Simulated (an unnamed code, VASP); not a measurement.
## Ge2Sb2Te5: VASP beside the unnamed code

File INCAR:

```
PREC = Accurate
ENCUT = 520
EDIFF = 1E-6
ISMEAR = 0
SIGMA = 0.03
LREAL = F
LASPH = T
NELM = 80
ALGO = Fast
ISIF = 2
LWAVE = F
LCHARG = F
GGA = PE
NBANDS = 44
```

KPOINTS

```
regular mesh
0
Gamma
  9 9 2
```

File POSCAR:

```
Ge2Sb2Te5
1.0
    3.9655000000      0.0000000000      0.0000000000
   -1.9827500000      3.4342237387      0.0000000000
    0.0000000000      0.0000000000     18.9909000000
Ge Sb Te
2 2 5
Direct
    0.0000000000      0.0000000000      0.3314713560
    0.0000000000      0.0000000000      0.6685286440
    0.3333333333      0.6666666667      0.1121550832
    0.6666666667      0.3333333333      0.8878449168
    0.0000000000      0.0000000000      0.0000000000
    0.3333333333      0.6666666667      0.7913602895
    0.6666666667      0.3333333333      0.2086397105
    0.3333333333      0.6666666667      0.4097504733
    0.6666666667      0.3333333333      0.5902495267
```

Input for the unnamed code:

```yaml
crystal:
  lattice:
    - [3.9655, 0.0, 0.0]
    - [-1.98275, 3.4342237387, 0.0]
    - [0.0, 0.0, 18.9909]
  atoms:
    - { symbol: Ge, position: [0.0, 0.0, 0.331471356] }
    - { symbol: Ge, position: [0.0, 0.0, 0.668528644] }
    - { symbol: Sb, position: [0.3333333333, 0.6666666667, 0.1121550832] }
    - { symbol: Sb, position: [0.6666666667, 0.3333333333, 0.8878449168] }
    - { symbol: Te, position: [0.0, 0.0, 0.0] }
    - { symbol: Te, position: [0.3333333333, 0.6666666667, 0.7913602895] }
    - { symbol: Te, position: [0.6666666667, 0.3333333333, 0.2086397105] }
    - { symbol: Te, position: [0.3333333333, 0.6666666667, 0.4097504733] }
    - { symbol: Te, position: [0.6666666667, 0.3333333333, 0.5902495267] }
basis:
  ecutwfc: 420
kpoints:
  mp_grid: { grid: [9, 9, 2] }
hamiltonian:
  xc: pbe
  pseudopotentials: { kind: paw, paw: { folder: soft_1 } }
scf:
  occupations: { method: gaussian, width: 0.03 }
output:
  forces: true
  stress: true
  eigenvalues: true
```

Alike in both runs: task single point; functional PBE; k mesh 9 × 9 × 2; occupations gaussian, width 0.03 eV; no spin polarisation.

|  | VASP | unnamed code |
| --- | --- | --- |
| version | VASP 6.6.1 | unnamed code |
| potentials or method | VASP PAW PBE potentials, release 64 (Ge_d, Sb, Te) | scalar-relativistic, plane waves, PAW |
| plane-wave cutoff (eV) | 520 | 420 |
| valence electrons in the cell | 68 | 138 |

|  | VASP | unnamed code | unnamed code less VASP |
| --- | --- | --- | --- |
| gap on the k mesh at the Fermi level (eV) | none | none | - |
| pressure (GPa) | 5.4 | 5.3 | -0.03 |
| traceless stress, the component that is largest in VASP (GPa) | -2.68 | -2.71 | -0.034 |
| rms of the force components (eV/Å) | 0.224 | 0.209 | -0.0149 |

Atom by atom the forces differ by 0.015 eV/Å (rms over components). A gap of «none» marks a metal or a gap that the smearing closes. With one functional, cell and mesh, what is left measures potentials, basis and numerics. VASP's potentials hold 68 valence electrons a cell and the unnamed code's 138, so a difference there can come from the potentials and not from the codes.

Neither program's run includes spin-orbit coupling.

Cost of the runs:

- unnamed code: 25 s of wall time on 2 threads of an Arm Neoverse N1, started by `dft run input.yaml --threads 2 --pin off --max-ram 4096MiB --backend cpu --events-out ev --progress --plain --runs-dir out`.

Each run was timed once on a host shared with other jobs, which can slow it. A run may also have computed things that aren't shown. The unnamed code was a development build.
